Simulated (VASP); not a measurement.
A run of VASP 6.6.1:

The input INCAR:

```
PREC = Accurate
ENCUT = 520
EDIFF = 1E-6
ISMEAR = 0
SIGMA = 0.15
LREAL = False
LASPH = True
NELM = 100
ALGO = Fast
ISIF = 2
LWAVE = False
LCHARG = False
GGA = CA
NBANDS = 16
```

Contents of KPOINTS:

```
regular mesh
0
Gamma
  14 14 14
```

Contents of POSCAR:

```
MgRh
1.0
    3.0471359554      0.0000000000      0.0000000000
    0.0000000000      3.0471359554      0.0000000000
    0.0000000000      0.0000000000      3.0471359554
Mg Rh
1 1
Direct
   -0.0183779132      0.0000000000     -0.0183779132
    0.5043406349      0.5000000000      0.5043406349
```

Potentials or basis: VASP PAW LDA potentials, release 64 (Mg, Rh_pv).

Run with:

```sh
$ cat potpaw_LDA.64/Mg/POTCAR potpaw_LDA.64/Rh_pv/POTCAR > POTCAR
$ mpirun -np 1 vasp_std > vasp.out
```

Hardware: 1 thread of Intel(R) Xeon(R) 6975P-C (Granite Rapids) (shared host).

Problem. Estimate the wall time of this run.

Solution. It took 50 s on 1 thread of Intel(R) Xeon(R) 6975P-C (Granite Rapids), on a shared host, peak memory 0.3 GiB. Counts: scf iterations 12, k points 456.
